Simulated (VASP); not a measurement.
# Ca2VO2 (Cmc2_1) in VASP: single point with r2SCAN

Aim: the single point of Ca2VO2 with r2SCAN.

Everything below comes from runs of VASP 6.6.1. Logs are shortened: lines on timing, memory, paths and dates and some standing lists are left out, and cuts for length are marked.

## 1. The cell of the first run

It takes space group Cmc2_1 (No. 36, orthorhombic). The conventional cell has a = 2.941 Å, b = 10.575 Å, c = 8.635 Å, α = 90.00°, β = 90.00°, γ = 90.00°. Within 2.6 Å of V (site symmetry m) lie 4 O at 1.97 to 1.98 Å. Ca (site symmetry m) has 4 O at 2.40 to 2.48 Å and 5 Ca at 2.94 to 3.18 Å and 3 V at 3.11 to 3.17 Å within 3.2 Å. Within 3.2 Å of Ca (site symmetry m) lie 5 O at 2.41 to 2.65 Å and 3 V at 2.87 to 3.20 Å and 5 Ca at 2.94 to 3.18 Å. Within 2.6 Å of O (site symmetry m) lie 2 V at 1.98 Å and 4 Ca at 2.40 to 2.48 Å. O (site symmetry m) has 2 V at 1.97 Å and 2 Ca at 2.41 Å within 2.6 Å.

## 2. Single point, r2SCAN

Input file POSCAR:

```
Ca2VO2
1.0
    2.9409527200      0.0000000000      0.0000000000
    1.4704763600     -5.2874577300      0.0000000000
    0.0000000000      0.0000000000     -8.6351375100
V Ca O
2 4 4
Direct
    0.1219000000      0.7562000000      0.0000000000
    0.8781000000      0.2438000000      0.5000000000
    0.3944000000      0.2112000000      0.1526000000
    0.6056000000      0.7888000000      0.6526000000
    0.1479000000      0.7042000000      0.3306000000
    0.8521000000      0.2958000000      0.8306000000
    0.4799000000      0.0402000000      0.4099000000
    0.5201000000      0.9598000000      0.9099000000
    0.2795000000      0.4410000000      0.5922000000
    0.7205000000      0.5590000000      0.0922000000
```

Input file INCAR.step1:

```
SYSTEM = Ca2VO2
ALGO = Normal
EDIFF = 1E-4
ENCUT = 520
GGA = PE
ISMEAR = -4
LASPH = .TRUE.
LCHARG = .FALSE.
LREAL = .FALSE.
LWAVE = .TRUE.
NBANDS = 56
NELM = 100
PREC = Accurate
SIGMA = 0.1
```

Input file INCAR.step2:

```
SYSTEM = Ca2VO2
ALGO = Normal
EDIFF = 1E-6
ENCUT = 520
ISIF = 2
ISMEAR = -4
ISTART = 1
LASPH = .TRUE.
LCHARG = .FALSE.
LMIXTAU = .TRUE.
LREAL = .FALSE.
LWAVE = .FALSE.
METAGGA = R2SCAN
NBANDS = 56
NELM = 100
PREC = Accurate
SIGMA = 0.1
```

Input file KPOINTS:

```
k-points
0
G
  6 6 2
  0 0 0
```

Potentials or basis: VASP PAW PBE potentials, release 64 (V_sv, Ca_sv, O).

Run with:

```sh
$ cat potpaw_PBE.64/V_sv/POTCAR potpaw_PBE.64/Ca_sv/POTCAR potpaw_PBE.64/O/POTCAR > POTCAR
$ cp INCAR.step1 INCAR
$ mpirun -np 1 vasp_std > vasp.out
$ cp INCAR.step2 INCAR
$ mpirun -np 1 vasp_std > vasp.out
```

OUTCAR:

```text
SYSTEM = Ca2VO2
   EDIFF = 1E-6
   ENCUT = 520
   ISIF = 2
   ISMEAR = -4
   ISTART = 1
   LASPH = .TRUE.
   LREAL = .FALSE.
   METAGGA = R2SCAN
   NELM = 100
   PREC = Accurate

 ion  position               nearest neighbor table
   1  0.122  0.756  0.000-  10 1.97  10 1.97   8 1.98   8 1.98   5 2.87
   2  0.878  0.244  0.500-   9 1.97   9 1.97   7 1.98   7 1.98   6 2.87
   3  0.394  0.211  0.153-   7 2.40  10 2.41  10 2.41   8 2.48   5 3.03
   4  0.606  0.789  0.653-   8 2.40   9 2.41   9 2.41   7 2.48   6 3.03
   5  0.148  0.704  0.331-   7 2.41   7 2.41   1 2.87   3 3.03
   6  0.852  0.296  0.831-   8 2.41   8 2.41   2 2.87   4 3.03
   7  0.480  0.040  0.410-   2 1.98   2 1.98   3 2.40   5 2.41   5 2.41   4 2.48
   8  0.520  0.960  0.910-   1 1.98   1 1.98   4 2.40   6 2.41   6 2.41   3 2.48
   9  0.279  0.441  0.592-   2 1.97   2 1.97   4 2.41   4 2.41
  10  0.721  0.559  0.092-   1 1.97   1 1.97   3 2.41   3 2.41

  LATTYP: Found a base centered orthorhombic cell.
 ALAT       =     2.9409527200
 B/A-ratio  =     3.5957448034
 C/A-ratio  =     2.9361701231

  Lattice vectors:

 A1 = (   1.4704763600,   5.2874577300,   0.0000000000)
 A2 = (   1.4704763600,  -5.2874577300,   0.0000000000)
 A3 = (   0.0000000000,   0.0000000000,  -8.6351375100)

Analysis of symmetry for initial positions (statically):
=====================================================================
 Subroutine PRICEL returns:
 Original cell was already a primitive cell.

 Routine SETGRP: Setting up the symmetry group for a
 base centered orthorhombic supercell.

 Subroutine GETGRP returns: Found  4 space group operations
 (whereof  2 operations were pure point group operations)
 out of a pool of  8 trial point group operations.

The static configuration has the point symmetry C_1h.
 The point group associated with its full space group is C_2v.

Analysis of symmetry for dynamics (positions and initial velocities):
=====================================================================
 Subroutine PRICEL returns:
 Original cell was already a primitive cell.

 Routine SETGRP: Setting up the symmetry group for a
 base centered orthorhombic supercell.

 Subroutine GETGRP returns: Found  4 space group operations
 (whereof  2 operations were pure point group operations)
 out of a pool of  8 trial point group operations.

The dynamic configuration has the point symmetry C_1h.
 The point group associated with its full space group is C_2v.

 Subroutine INISYM returns: Found  4 space group operations
 (whereof  2 operations are pure point group operations),
 and found     1 'primitive' translations

----------------------------------------------------------------------------------------

                                     Primitive cell

  volume of cell :     134.2778

  direct lattice vectors                    reciprocal lattice vectors
     2.940952720  0.000000000  0.000000000     0.340025868  0.094563404  0.000000000
     1.470476360 -5.287457730  0.000000000     0.000000000 -0.189126807  0.000000000
     0.000000000  0.000000000 -8.635137510     0.000000000  0.000000000 -0.115805915

  length of vectors
     2.940952720  5.488124449  8.635137510     0.352930344  0.189126807  0.115805915

  position of ions in fractional coordinates (direct lattice)
     0.121900000  0.756200000  0.000000000
     0.878100000  0.243800000  0.500000000
     0.394400000  0.211200000  0.152600000
     0.605600000  0.788800000  0.652600000
     0.147900000  0.704200000  0.330600000
     0.852100000  0.295800000  0.830600000
     0.479900000  0.040200000  0.409900000
     0.520100000  0.959800000  0.909900000
     0.279500000  0.441000000  0.592200000
     0.720500000  0.559000000  0.092200000

  ion indices of the primitive-cell ions
   primitive index   ion index
                 1           1
                 2           2
                 3           3
                 4           4
                 5           5
                 6           6
                 7           7
                 8           8
                 9           9
                10          10

----------------------------------------------------------------------------------------

 KPOINTS: k-points

Automatic generation of k-mesh.
 Grid dimensions read from file:
 generate k-points for:    6    6    2

 Generating k-lattice:

  Cartesian coordinates                     Fractional coordinates (reciprocal lattice)
     0.056670978  0.015760567  0.000000000     0.166666667 -0.000000000  0.000000000
     0.000000000 -0.031521135  0.000000000     0.000000000  0.166666667  0.000000000
     0.000000000  0.000000000 -0.057902957     0.000000000  0.000000000  0.500000000

  Length of vectors
     0.058821724  0.031521135  0.057902957

  Shift w.r.t. Gamma in fractional coordinates (k-lattice)
     0.000000000  0.000000000  0.000000000

 TETIRR: Found    186 inequivalent tetrahedra from      432

 Subroutine IBZKPT returns following result:
 ===========================================

 Found     26 irreducible k-points:

 Following reciprocal coordinates:
            Coordinates               Weight
  0.000000  0.000000  0.000000      1.000000
  0.166667 -0.000000  0.000000      4.000000
  0.333333 -0.000000  0.000000      4.000000
  0.500000 -0.000000  0.000000      2.000000
  0.000000  0.166667  0.000000      2.000000
  0.333333  0.166667  0.000000      2.000000
[... 16 lines left out ...]
  0.000000  0.333333  0.500000      2.000000
 -0.333333  0.333333  0.500000      2.000000
 [... further k-points ...]
   k-points           NKPTS =     26   k-points in BZ     NKDIM =     26   number of bands    NBANDS=     56
   number of dos      NEDOS =    301   number of ions     NIONS =     10
   total plane-waves  NPLWV =  64512
   dimension x,y,z NGX =    24 NGY =   42 NGZ =   64
   dimension x,y,z NGXF=    48 NGYF=   84 NGZF=  128
   ions per type =               2   4   4
   NGX,Y,Z   is equivalent  to a cutoff of  13.57, 12.72, 12.32 a.u.
   NGXF,Y,Z  is equivalent  to a cutoff of  27.13, 25.45, 24.64 a.u.
 SYSTEM =  Ca2VO2
   PREC   = accura    normal or accurate (medium, high low for compatibility)
   ISTART =      1    job   : 0-new  1-cont  2-samecut
   ICHARG =      0    charge: 1-file 2-atom 10-const
   ISPIN  =      1    spin polarized calculation?
   LNONCOLLINEAR =      F non collinear calculations
   LSORBIT =      F    spin-orbit coupling
   LASPH  =      T    aspherical Exc in radial PAW
   ENCUT  =  520.0 eV  38.22 Ry    6.18 a.u.   5.47 10.20 16.06*2*pi/ulx,y,z
   NELM   =    100;   NELMIN=  2; NELMDL=  0     # of ELM steps
   EDIFF  = 0.1E-05   stopping-criterion for ELM
   LREAL  =      F    real-space projection
   EDIFFG = 0.1E-04   stopping-criterion for IOM
   NSW    =      0    number of steps for IOM
   IBRION =     -1    ionic relax: 0-MD 1-quasi-New 2-CG
   NFREE  =      0    steps in history (QN), initial steepest desc. (CG)
   ISIF   =      2    stress and relaxation
   ISYM   =      2    0-nonsym 1-usesym 2-fastsym
   POTIM  = 0.5000    time-step for ionic-motion
   TEBEG  =    0.0;   TEEND  =   0.0 temperature during run
   PSTRESS=    0.0 pullay stress
   NELECT =      90.0000    total number of electrons
   NUPDOWN=      -1.0000    fix difference up-down
   EMIN   =  10.00;   EMAX   =-10.00  energy-range for DOS
   EFERMI =   0.00;   METHOD = LEGACY
   ISMEAR =    -4;   SIGMA  =   0.10  broadening in eV -4-tet -1-fermi 0-gaus
   EFERMI_NEDOS =   21; number of points for ismear=-14 and -15
   IALGO  =     38    algorithm
   IMIX   =      4    mixing-type and parameters
     AMIX     =   0.40;   BMIX     =  1.00
     AMIX_MAG =   1.60;   BMIX_MAG =  1.00
  volume/ion in A,a.u.               =      13.43        90.62
  Fermi-wavevector in a.u.,A,eV,Ry     =   1.432697  2.707404 27.927589  2.052620
  Thomas-Fermi vector in A             =   2.552296
   LORBIT       =      0    0 simple, 1 ext, 2 COOP (PROOUT), +10 PAW based schemes
   METAGGA = R2SCAN    functional components
   LHFCALC =     F    Hartree Fock is set to
   AEXX    =    0.0000 exact exchange contribution
   IVDW    =     0    specifies the selected vdW correction
   LEPSILON=     F    determine dielectric tensor
   LRPA    =     F    only Hartree local field effects (RPA)
 non-spin polarized calculation
 Fermi weights with tetrahedron method witout Bloechl corrections
  energy-cutoff  :      520.00
  volume of cell :      134.28
 maximum number of plane-waves:      3650
 NGX is ok and might be reduce to    24
   NGX = 11   NGY = 21   NGZ = 33

 number of electron      89.9999992 magnetization

 Free energy of the ion-electron system (eV)
  ---------------------------------------------------
  ext. energy  EPLUGINS =         0.00000000
  ---------------------------------------------------
  free energy    TOTEN  =       -96.38953602 eV

  energy without entropy =      -96.38953602  energy(sigma->0) =      -96.38953602

 E-fermi :   7.6053     XC(G=0): -11.8512

 val. band max:        7.6290237700   @ k =   0.5000   0.1667   0.0000
 cond. band min:       7.4814589491   @ k =   0.0000   0.0000   0.5000
 fundamental gap:     -0.1475648209
 Fermi energy:         7.6052957018

 k-point     1 :       0.0000    0.0000    0.0000
  band No.  band energies     occupation
      1     -59.8706      2.00000
      2     -59.8706      2.00000
      3     -35.7277      2.00000
      4     -35.7108      2.00000
      5     -35.4196      2.00000
      6     -35.4012      2.00000
[... 48 lines left out ...]
     55      10.1392      0.00000
     56      10.4290      0.00000

 k-point     2 :       0.1667   -0.0000    0.0000
  band No.  band energies     occupation
      1     -59.8644      2.00000
      2     -59.8644      2.00000
      3     -35.6892      2.00000
      4     -35.6756      2.00000
      5     -35.3840      2.00000
      6     -35.3694      2.00000
[... 48 lines left out ...]
     55      10.1167      0.00000
     56      10.2800      0.00000
[... 1237 lines left out ...]
     55      10.5044      0.00000
     56      10.5044      0.00000

 k-point    24 :      -0.3333    0.3333    0.5000
  band No.  band energies     occupation
      1     -59.8521      2.00000
      2     -59.8521      2.00000
      3     -35.6057      2.00000
      4     -35.6057      2.00000
      5     -35.3107      2.00000
      6     -35.3107      2.00000
[... 48 lines left out ...]
     55      10.3885      0.00000
     56      10.3885      0.00000

 [... further k-points ...]
[... 5 lines left out ...]
  --------------------------------------------------------------------------------------
  -------------------------------------------------------------------------------------
  Total        9.6235612      3.8434050      6.5225033      0.0000000      0.0000000      0.0000000
  in kB      114.8265154     45.8587829     77.8252785      0.0000000      0.0000000      0.0000000
  external PRESSURE =      79.5035256 kB  Pullay stress =       0.0000000 kB

 VOLUME and BASIS-vectors are now :
 -----------------------------------------------------------------------------
  energy-cutoff  :      520.00
  volume of cell :      134.28
      direct lattice vectors                 reciprocal lattice vectors
     2.940952720  0.000000000  0.000000000     0.340025868  0.094563404  0.000000000
     1.470476360 -5.287457730  0.000000000     0.000000000 -0.189126807  0.000000000
     0.000000000  0.000000000 -8.635137510     0.000000000  0.000000000 -0.115805915

 POSITION                                       TOTAL-FORCE (eV/Angst)
 -----------------------------------------------------------------------------------
      1.47048     -3.99838      0.00000         0.000000     -0.047380      0.937303
      2.94095     -1.28908     -4.31757         0.000000      0.047380      0.937303
      1.47048     -1.11671     -1.31772         0.000000     -0.201473     -0.676559
      2.94095     -4.17075     -5.63529         0.000000      0.201473     -0.676559
      1.47048     -3.72343     -2.85478         0.000000     -0.672706      0.177977
      2.94095     -1.56403     -7.17235        -0.000000      0.672706      0.177977
      1.47048     -0.21256     -3.53954         0.000000      1.754768      0.317847
      2.94095     -5.07490     -7.85711        -0.000000     -1.754768      0.317847
      1.47048     -2.33177     -5.11373         0.000000     -1.324077     -0.756568
      2.94095     -2.95569     -0.79616        -0.000000      1.324077     -0.756568
 -----------------------------------------------------------------------------------
    total drift:                               -0.000000     -0.000000     -0.000562

  FREE ENERGIE OF THE ION-ELECTRON SYSTEM (eV)
  ---------------------------------------------------
  free  energy   TOTEN  =       -96.3895360226 eV

  energy  without entropy=      -96.3895360226  energy(sigma->0) =      -96.38953602
```

Run time: 14 min. Hardware: 1 thread of Oxide Virtual Turin-like, shared host; peak memory 0.33 GiB.

What came out:

- Free energy: -96.3895 eV
- Pressure: 8.0 GPa
- Largest force: 1.783 eV/Å
- Band gap on the k mesh: zero (band 45 reaches 7.86 eV, above the bottom of band 46 at 7.30 eV)

Forces on the atoms (eV/Å):
```
V    0.000 -0.047  0.937
V    0.000  0.047  0.937
Ca   0.000 -0.201 -0.677
Ca   0.000  0.201 -0.677
Ca   0.000 -0.673  0.178
Ca   0.000  0.673  0.178
O    0.000  1.755  0.318
O    0.000 -1.755  0.318
O    0.000 -1.324 -0.757
O    0.000  1.324 -0.757
```

Caveat: the k points lie up to 0.37 Å⁻¹ apart; the PAW data sets were made with another functional, which shifts forces and pressure a little; the run has no spin polarisation.
